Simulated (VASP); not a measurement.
# Mn (P6_3/mmc) in VASP: single point with LDA

Aim: the single point of Mn with LDA.

Program: VASP 6.6.1. These are calculated values, not measurements. Logs are shortened: lines on timing, memory, paths and dates and some standing lists are left out, and cuts for length are marked.

## (1) The cell of the first run

Symmetry: P6_3/mmc, No. 194, hexagonal system. Conventional cell: a = 2.452 Å, b = 2.452 Å, c = 8.128 Å, α = 90.00°, β = 90.00°, γ = 120.00°. Mn (site symmetry 3m) has 10 Mn at 1.91 to 2.58 Å within 2.6 Å.

This isn't the form of Mn at room conditions, which is a 58-atom cubic cell.

## (2) Single point, LDA

Input file INCAR:

```
PREC = Accurate
ENCUT = 520
EDIFF = 1E-6
ISMEAR = 0
SIGMA = 0.1
LREAL = False
LASPH = True
NELM = 100
ALGO = Fast
ISIF = 2
LWAVE = False
LCHARG = False
NBANDS = 34
```

Input file KPOINTS:

```
regular mesh
0
Gamma
  18 18 6
```

Input file POSCAR:

```
Mn
1.0
    2.4518338990      0.0000000000      0.0000000000
   -1.2259169495      2.1233504424      0.0000000000
    0.0000000000      0.0000000000      8.1279260588
Mn
4
Direct
    0.3333333333      0.6666666667      0.1327885981
    0.6666666667      0.3333333333      0.6327885981
    0.3333333333      0.6666666667      0.3672114019
    0.6666666667      0.3333333333      0.8672114019
```

Potentials or basis: VASP PAW LDA potentials, release 64 (Mn_pv).

Run with:

```
$ cat potpaw_LDA.64/Mn_pv/POTCAR > POTCAR
$ mpirun -np 1 vasp_std > vasp.out
```

OUTCAR:

```text
PREC = Accurate
   ENCUT = 520
   EDIFF = 1E-6
   ISMEAR = 0
   LREAL = False
   LASPH = True
   NELM = 100
   ISIF = 2

 ion  position               nearest neighbor table
   1  0.333  0.667  0.133-   3 1.91   4 2.58   4 2.58   4 2.58   3 3.11   3 3.11   3 3.11   3 3.11
                             3 3.11   3 3.11
   2  0.667  0.333  0.633-   4 1.91   3 2.58   3 2.58   3 2.58   4 3.11   4 3.11   4 3.11   4 3.11
                             4 3.11   4 3.11
   3  0.333  0.667  0.367-   1 1.91   2 2.58   2 2.58   2 2.58   1 3.11   1 3.11   1 3.11   1 3.11
                             1 3.11   1 3.11
   4  0.667  0.333  0.867-   2 1.91   1 2.58   1 2.58   1 2.58   2 3.11   2 3.11   2 3.11   2 3.11
                             2 3.11   2 3.11

  LATTYP: Found a hexagonal cell.
 ALAT       =     2.4518338990
 C/A-ratio  =     3.3150394332

  Lattice vectors:

 A1 = (   2.4518338990,   0.0000000000,   0.0000000000)
 A2 = (  -1.2259169495,   2.1233504424,   0.0000000000)
 A3 = (   0.0000000000,   0.0000000000,   8.1279260588)

Analysis of symmetry for initial positions (statically):
=====================================================================
 Subroutine PRICEL returns:
 Original cell was already a primitive cell.

 Routine SETGRP: Setting up the symmetry group for a
 hexagonal supercell.

 Subroutine GETGRP returns: Found 24 space group operations
 (whereof 12 operations were pure point group operations)
 out of a pool of 24 trial point group operations.

The static configuration has the point symmetry D_3d.
 The point group associated with its full space group is D_6h.

Analysis of symmetry for dynamics (positions and initial velocities):
=====================================================================
 Subroutine PRICEL returns:
 Original cell was already a primitive cell.

 Routine SETGRP: Setting up the symmetry group for a
 hexagonal supercell.

 Subroutine GETGRP returns: Found 24 space group operations
 (whereof 12 operations were pure point group operations)
 out of a pool of 24 trial point group operations.

The dynamic configuration has the point symmetry D_3d.
 The point group associated with its full space group is D_6h.

 Subroutine INISYM returns: Found 24 space group operations
 (whereof 12 operations are pure point group operations),
 and found     1 'primitive' translations

----------------------------------------------------------------------------------------
[... 97 lines left out ...]
   EDIFF  = 0.1E-05   stopping-criterion for ELM
   LREAL  =      F    real-space projection
   EDIFFG = 0.1E-04   stopping-criterion for IOM
   NSW    =      0    number of steps for IOM
   IBRION =     -1    ionic relax: 0-MD 1-quasi-New 2-CG
   NFREE  =      0    steps in history (QN), initial steepest desc. (CG)
   ISIF   =      2    stress and relaxation
   ISYM   =      2    0-nonsym 1-usesym 2-fastsym
   POTIM  = 0.5000    time-step for ionic-motion
   TEBEG  =    0.0;   TEEND  =   0.0 temperature during run
   PSTRESS=    0.0 pullay stress
   NELECT =      52.0000    total number of electrons
   NUPDOWN=      -1.0000    fix difference up-down
   EMIN   =  10.00;   EMAX   =-10.00  energy-range for DOS
   EFERMI =   0.00;   METHOD = LEGACY
   ISMEAR =     0;   SIGMA  =   0.10  broadening in eV -4-tet -1-fermi 0-gaus
   EFERMI_NEDOS =   21; number of points for ismear=-14 and -15
   IALGO  =     68    algorithm
   IMIX   =      4    mixing-type and parameters
     AMIX     =   0.40;   BMIX     =  1.00
     AMIX_MAG =   1.60;   BMIX_MAG =  1.00
  volume/ion in A,a.u.               =      10.58        71.39
  Fermi-wavevector in a.u.,A,eV,Ry     =   1.753524  3.313680 41.835840  3.074847
  Thomas-Fermi vector in A             =   2.823643
   LORBIT       =      0    0 simple, 1 ext, 2 COOP (PROOUT), +10 PAW based schemes
   GGA     = CA    functional components
   LHFCALC =     F    Hartree Fock is set to
   AEXX    =    0.0000 exact exchange contribution
   IVDW    =     0    specifies the selected vdW correction
   LEPSILON=     F    determine dielectric tensor
   LRPA    =     F    only Hartree local field effects (RPA)
 non-spin polarized calculation
 RMM-DIIS sequential band-by-band and
 Gauss-broadening in eV      SIGMA  =   0.10
  energy-cutoff  :      520.00
  volume of cell :       42.31
 maximum number of plane-waves:      1165
   NGX =  9   NGY =  9   NGZ = 31

 number of electron      52.0000100 magnetization

 Free energy of the ion-electron system (eV)
  ---------------------------------------------------
  ext. energy  EPLUGINS =         0.00000000
  ---------------------------------------------------
  free energy    TOTEN  =       -39.07952248 eV

  energy without entropy =      -39.05732279  energy(sigma->0) =      -39.06842263

 E-fermi :  10.6720     XC(G=0): -14.3818

 val. band max:       10.6716665917   @ k =   0.2778   0.1667   0.0000
 cond. band min:      10.6734699409   @ k =   0.1111   0.0556   0.3333
 fundamental gap:      0.0018033492
 Fermi energy:        10.6719778559

 k-point     1 :       0.0000    0.0000    0.0000
  band No.  band energies     occupation
      1     -38.1666      2.00000
      2     -37.9030      2.00000
      3     -36.6487      2.00000
      4     -36.6487      2.00000
      5     -36.6203      2.00000
      6     -36.6203      2.00000
[... 877 lines left out ...]
     33      13.5118      0.00000
     34      14.4322      0.00000

 [... further k-points ...]

------------------------ aborting loop because EDIFF is reached ----------------------------------------

  FORCE on cell =-STRESS in cart. coord.  units (eV):
  Direction    XX          YY          ZZ          XY          YZ          ZX
  --------------------------------------------------------------------------------------
  -------------------------------------------------------------------------------------
  Total        0.0388255      0.0388255      2.9191175      0.0000000      0.0000000      0.0000000
  in kB        1.4700593      1.4700593    110.5273334      0.0000000      0.0000000      0.0000000
  external PRESSURE =      37.8224840 kB  Pullay stress =       0.0000000 kB

 VOLUME and BASIS-vectors are now :
 -----------------------------------------------------------------------------
  energy-cutoff  :      520.00
  volume of cell :       42.31
      direct lattice vectors                 reciprocal lattice vectors
     2.451833899  0.000000000  0.000000000     0.407857971  0.235476910  0.000000000
    -1.225916949  2.123350442  0.000000000     0.000000000  0.470953819  0.000000000
     0.000000000  0.000000000  8.127926059     0.000000000  0.000000000  0.123032615

 POSITION                                       TOTAL-FORCE (eV/Angst)
 -----------------------------------------------------------------------------------
     -0.00000      1.41557      1.07930        -0.000000      0.000000     -0.804990
      1.22592      0.70778      5.14326        -0.000000      0.000000     -0.804990
     -0.00000      1.41557      2.98467         0.000000     -0.000000      0.804990
      1.22592      0.70778      7.04863         0.000000     -0.000000      0.804990
 -----------------------------------------------------------------------------------
    total drift:                               -0.000000      0.000000     -0.000000

  FREE ENERGIE OF THE ION-ELECTRON SYSTEM (eV)
  ---------------------------------------------------
  free  energy   TOTEN  =       -39.0795224784 eV

  energy  without entropy=      -39.0573227856  energy(sigma->0) =      -39.06842263
```

OSZICAR:

```text
N       E                     dE             d eps       ncg     rms          rms(c)
DAV:   1     0.640827381042E+03    0.64083E+03   -0.30020E+04 10104   0.219E+03
DAV:   2    -0.183753361451E+01   -0.64266E+03   -0.62205E+03 10086   0.597E+02
DAV:   3    -0.428659846607E+02   -0.41028E+02   -0.39240E+02 10772   0.170E+02
[... 16 lines left out ...]
RMM:  20    -0.390795375593E+02    0.15579E-04   -0.17677E-05 11410   0.361E-02    0.374E-02
RMM:  21    -0.390795298827E+02    0.76766E-05   -0.88544E-06  8777   0.240E-02    0.203E-02
RMM:  22    -0.390795240009E+02    0.58818E-05   -0.12460E-05  9630   0.269E-02    0.839E-03
RMM:  23    -0.390795225642E+02    0.14367E-05   -0.44792E-06  7951   0.155E-02    0.342E-03
RMM:  24    -0.390795224784E+02    0.85814E-07   -0.40636E-07  5351   0.472E-03
   1 F= -.39079522E+02 E0= -.39068423E+02  d E =-.221997E-01
```

stdout:

```text
POSCAR found type information on POSCAR Mn
 POSCAR found :  1 types and       4 ions
 scaLAPACK will be used
 LDA part: xc-table for (Slater(with rela. corr.)+CA(PZ))
 , standard interpolation
 POSCAR, INCAR and KPOINTS ok, starting setup
 FFT: planning ... GRIDC
 FFT: planning ... GRID_SOFT
 FFT: planning ... GRID
 WAVECAR not read
 entering main loop
```

It took 8.3 min on 1 thread of Intel Xeon 8259CL, shared host; peak memory 0.25 GiB.

Results:

| Property | Result |
| --- | --- |
| Free energy | -39.0795 eV |
| Pressure | 3.8 GPa |
| Largest force | 0.805 eV/Å |
| Band gap on the k mesh | zero (bands 26 and 27 overlap by 1.87 eV) |

Forces in eV/Å, atoms in the order of the input:
```
Mn   0.000  0.000 -0.805
Mn   0.000  0.000 -0.805
Mn   0.000  0.000  0.805
Mn   0.000  0.000  0.805
```

Caveat: atoms lie so close that the PAW spheres overlap strongly, which falsifies energies and pressures; the cell stands under pressure; the run has no spin polarisation.
